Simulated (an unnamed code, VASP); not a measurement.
**One calculation of Na, two programs**

```
Na
1.0
     3.57865    0.00000    0.00000
    -1.78933    3.09920    0.00000
     0.00000    0.00000    6.30785
Na
2
Direct
  0.33333 0.66667 0.25000
  0.66667 0.33333 0.75000
```

Change from the starting cell: strain -0.050 along x and y, +0.025 along z, atoms carried along.

Alike in both runs: task single point; functional r2SCAN; k mesh 12 × 12 × 8; occupations gaussian, width 0.15 eV; no spin polarisation.

|  | VASP | unnamed code |
| --- | --- | --- |
| version | VASP 6.6.1 | unnamed code |
| potentials or method | VASP PAW PBE potentials, release 64 (Na_pv) | scalar-relativistic, plane waves, PAW |
| plane-wave cutoff (eV) | 520 | 500 |
| valence electrons in the cell | 14 | 18 |

|  | VASP | unnamed code | unnamed code less VASP |
| --- | --- | --- | --- |
| gap on the k mesh at the Fermi level (eV) | none | none | - |
| pressure (GPa) | 0.7 | 0.7 | -0.04 |
| traceless stress, the component that is largest in VASP (GPa) | -0.92 | -0.90 | +0.017 |

VASP's potentials were made for PBE, not for r2SCAN. A gap of «none» marks a metal or a gap that the smearing closes. VASP's potentials hold 14 valence electrons a cell and the unnamed code's 18, so a difference there can come from the potentials and not from the codes.

Run times:

- unnamed code: 13 s of wall time on 1 thread of an Arm Neoverse V1, started by `dft run input.yaml --threads 1 --pin off --max-ram 2560MiB --backend cpu --events-out ev --progress --plain --runs-dir out`.

Each time is that of a single run on a shared host, so it is rough. A run may also have computed things that aren't shown. The unnamed code was a development build. These times show the scale of the cost.
